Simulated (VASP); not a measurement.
# Co2PdO4 in VASP: notebook, part 2 of 2

VASP 6.6.1.

### Step 3. Single point, PBE, collinear spin, ferromagnetic start

Input file INCAR:

```
  PREC = Accurate
  ENCUT = 520
  EDIFF = 1E-6
  ISMEAR = -1
  SIGMA = 0.05
  LREAL = False
  LASPH = True
  NELM = 150
  ALGO = Normal
  ISIF = 2
  LWAVE = False
  LCHARG = False
  ISPIN = 2
  MAGMOM = 0 0 0 0 2 2 0
  LORBIT = 11
  LMAXMIX = 4
  LDIPOL = True
  IDIPOL = 3
  DIPOL = 0.5 0.5 0.500
  GGA = PE
  NBANDS = 39
```

Input file KPOINTS:

```
regular mesh
0
Gamma
  11 11 1
```

Input file POSCAR:

```
Co2PdO4
1.0
    2.8449990154      0.0000000000      0.0000000000
   -1.4224995077      2.4638414211      0.0000000000
    0.0000000000      0.0000000000     22.9095160000
O Co Pd
4 2 1
Direct
    0.0000000000      0.0000000000      0.3273748778
    0.6666666667      0.3333333333      0.4124712194
    0.6666666667      0.3333333333      0.5875287806
    0.3333333333      0.6666666667      0.6726251222
    0.3333333333      0.6666666667      0.3699230486
    0.0000000000      0.0000000000      0.6300769514
    0.6666666667      0.3333333333      0.5000000000
```

Potentials or basis: VASP PAW PBE potentials, release 64 (O, Co, Pd).

The run is started by

```bash
$ cat potpaw_PBE.64/O/POTCAR potpaw_PBE.64/Co/POTCAR potpaw_PBE.64/Pd/POTCAR > POTCAR
$ mpirun -np 1 vasp_std > vasp.out
```

OUTCAR:

```text
PREC = Accurate
   ENCUT = 520
   EDIFF = 1E-6
   ISMEAR = -1
   LREAL = False
   LASPH = True
   NELM = 150
   ISIF = 2
   ISPIN = 2
   LORBIT = 11
   GGA = PE

 ion  position               nearest neighbor table
   1  0.000  0.000  0.327-   5 1.91   5 1.91   5 1.91
   2  0.667  0.333  0.412-   5 1.91   5 1.91   5 1.91   7 2.01
   3  0.667  0.333  0.588-   6 1.91   6 1.91   6 1.91   7 2.01
   4  0.333  0.667  0.673-   6 1.91   6 1.91   6 1.91
   5  0.333  0.667  0.370-   2 1.91   1 1.91   2 1.91   1 1.91   1 1.91   2 1.91
   6  0.000  0.000  0.630-   3 1.91   4 1.91   3 1.91   4 1.91   3 1.91   4 1.91
   7  0.667  0.333  0.500-   2 2.01   3 2.01

  LATTYP: Found a hexagonal cell.
 ALAT       =     2.8449990154
 C/A-ratio  =     8.0525567411
[... 1553 lines left out ...]
      1.42250      0.82128     13.46000        -0.000000     -0.000000     -0.094472
     -0.00000      1.64256     15.40952        -0.000000     -0.000000     -1.226170
     -0.00000      1.64256      8.47476         0.000000     -0.000000     -1.379627
      0.00000      0.00000     14.43476        -0.000000      0.000000      1.379627
      1.42250      0.82128     11.45476        -0.000000     -0.000000      0.000000
 -----------------------------------------------------------------------------------
    total drift:                               -0.000000      0.000000     -0.000000

  FREE ENERGIE OF THE ION-ELECTRON SYSTEM (eV)
  ---------------------------------------------------
  free  energy   TOTEN  =       -45.1163740294 eV

  energy  without entropy=      -45.0741991010  energy(sigma->0) =      -45.09528657

 vacuum level on the upper side and lower side of the slab         6.043         6.043

 total charge

# of ion       s       p       d       tot
------------------------------------------
    1        1.588   3.312   0.000   4.900
    2        1.562   3.437   0.000   4.999
    3        1.562   3.437   0.000   4.999
    4        1.588   3.312   0.000   4.900
    5        0.434   0.661   7.240   8.334
    6        0.434   0.661   7.240   8.334
    7        0.468   0.457   8.446   9.371
--------------------------------------------------
tot          7.635  15.275  22.925  45.835

 magnetization (x)

# of ion       s       p       d       tot
------------------------------------------
    1        0.001   0.063   0.000   0.064
    2        0.000   0.021   0.000   0.021
    3        0.000   0.021   0.000   0.021
    4        0.001   0.063   0.000   0.064
    5        0.004   0.007   0.368   0.379
    6        0.004   0.007   0.368   0.379
    7        0.007   0.005   0.010   0.022
--------------------------------------------------
tot          0.016   0.187   0.746   0.949
```

Run time: 4.4 min. Hardware: 1 thread of Intel Xeon 6975P-C (Granite Rapids), shared host; peak memory 0.48 GiB.

Results:

```
Free energy                                           : -45.1164 eV
Largest force                                         : 1.380 eV/Å
Net moment                                            : 0.98 μB per cell
Site moments                                          : O +0.06, +0.02 (each value once); Co +0.38; Pd +0.02 μB
Valence electrons inside the program's atomic spheres : O 4.90, 5.00 (each value once); Co 8.33; Pd 9.37
```

Forces on the atoms (eV/Å):
```
O    0.000  0.000  1.226
O    0.000  0.000  0.094
O    0.000  0.000 -0.094
O    0.000  0.000 -1.226
Co   0.000  0.000 -1.380
Co   0.000  0.000  1.380
Pd   0.000  0.000  0.000
```

Caveat: semilocal functionals often make such compounds metallic where correlation or magnetic order opens a gap, which also shifts bond lengths. With open d or f shells a metallic result of PBE can be an artefact of self-interaction; +U or a hybrid may open a gap.

### Step 4. Single point, PBE, collinear spin, antiferromagnetic start

Input file INCAR:

```
SYSTEM = Co2PdO4
ALGO = Normal
DIPOL = 0.5 0.5 0.500
EDIFF = 1E-7
ENCUT = 520
GGA = PE
IDIPOL = 3
ISIF = 2
ISMEAR = -1
ISPIN = 2
LASPH = .True.
LCHARG = .False.
LDIPOL = .True.
LMAXMIX = 4
LORBIT = 11
LREAL = .False.
LWAVE = .False.
MAGMOM = 0 0 0 0 2 -2 0
NBANDS = 39
NELM = 150
PREC = Accurate
SIGMA = 0.05
```

Input file KPOINTS:

```
k-points
0
Gamma
  11 11 1
  0 0 0
```

POSCAR is that of step 3.

The run is started by

```bash
$ cat potpaw_PBE.64/O/POTCAR potpaw_PBE.64/Co/POTCAR potpaw_PBE.64/Pd/POTCAR > POTCAR
$ mpirun -np 1 vasp_std > vasp.out
```

Wall time 4.6 min (1 thread of Intel Xeon 6975P-C (Granite Rapids), shared host); peak memory 0.48 GiB.

Results (log left out):

| Property | Result |
| --- | --- |
| Free energy | -45.1159 eV |
| Largest force | 1.384 eV/Å |
| Band gap on the k mesh | zero (filled and empty bands overlap) |
| Net moment | 0.00 μB per cell |
| Site moments | O +0.06, +0.02, -0.02, -0.06; Co +0.38, -0.38; Pd +0.00 μB |
| Valence electrons inside the program's atomic spheres | O 4.90, 5.00 (each value once); Co 8.33; Pd 9.37 |

Forces in eV/Å, atoms in the order of the input:
```
O    0.000  0.000  1.229
O    0.000  0.000  0.091
O    0.000  0.000 -0.091
O    0.000  0.000 -1.229
Co   0.000  0.000 -1.384
Co   0.000  0.000  1.384
Pd   0.000  0.000  0.000
```

Levels at points of the mesh, in eV from the Fermi level:
Spin up:
| k point | band 24 | band 25 | band 26 | band 27 | band 28 | band 29 |
| --- | --- | --- | --- | --- | --- | --- |
| (0.00, 0.00, 0.00) | -0.65 | -0.65 | -0.39 | 0.21 | 2.27 | 2.27 |
Spin down:
| k point | band 23 | band 24 | band 25 | band 26 | band 27 | band 28 | band 29 | band 30 |
| --- | --- | --- | --- | --- | --- | --- | --- | --- |
| (0.00, 0.00, 0.00) | -1.19 | -0.65 | -0.65 | -0.39 | 0.21 | 2.27 | 2.27 | 2.50 |

Caveat: semilocal functionals often make such compounds metallic where correlation or magnetic order opens a gap, which also shifts bond lengths. With open d or f shells a metallic result of PBE can be an artefact of self-interaction; +U or a hybrid may open a gap.

### Step 5. Summary

```csv
spin,gap on the mesh (eV),moment (μB),largest force (eV/Å)
off,none,-,1.41
"collinear, ferromagnetic start",none,0.98,1.38
"collinear, antiferromagnetic start",none,0.00,1.38
```

Alike in all rows: task single point; level PBE; potentials or basis VASP PAW PBE potentials, release 64 (O, Co, Pd); cell as given; k mesh 11 × 11 × 1; cutoff (eV) 520; smearing fermi-dirac 0.05 eV.

Caveats: semilocal functionals often make such compounds metallic where correlation or magnetic order opens a gap, which also shifts bond lengths.

Absolute energies hang on the potentials; compare differences alone.
